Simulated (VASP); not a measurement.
Crystal: BP.

```
CELL_PARAMETERS angstrom
-0.06521 2.26832 2.26832
2.26832 -0.06521 2.26832
2.20310 2.20310 0.00000
ATOMIC_POSITIONS crystal
B 0.99777 0.99777 0.00223
P 0.25223 0.25223 0.24777
```

This cell differs from its parent crystal: shear xy strain -5.8%.

Base run:

```yaml
Program: VASP 6.6.1
Functional: r2SCAN
Potentials_or_basis: VASP PAW PBE potentials, release 64 (B, P)
Cutoff: 520 eV
k_mesh: 10 × 10 × 10
Occupations: gaussian, width 0.01 eV
Spin: no spin polarisation
```

Its results: band gap on the k mesh 0.81 eV, indirect (least direct gap 2.89 eV); pressure -0.1 GPa; largest force 0.007 eV/Å.

Problem. The run is repeated on the same cell with these changes: functional from r2SCAN to HSE06; k mesh from 10 × 10 × 10 to 6 × 6 × 6. What comes out?

Solution. Band gap on the k mesh 1.34 eV, indirect (least direct gap 3.58 eV); pressure -1.5 GPa; largest force 0.008 eV/Å.

Several settings changed at once, so the effect can't be laid on one alone.

Caveats: the PAW data sets were made with another functional, which shifts forces and pressure a little.

A k mesh can miss the band edges.

Wall time of the runs with 2 atoms in the input: r2SCAN single point, 1.8 min on one MPI rank of AMD EPYC 9R45 (Zen 5); HSE06 single point, 24 min on one MPI rank of AMD EPYC 7R13 (Zen 3). Launch command: `mpirun -np 1 vasp_std > vasp.out`. This isn't a like-for-like benchmark. The hosts were shared, so the times are rough.
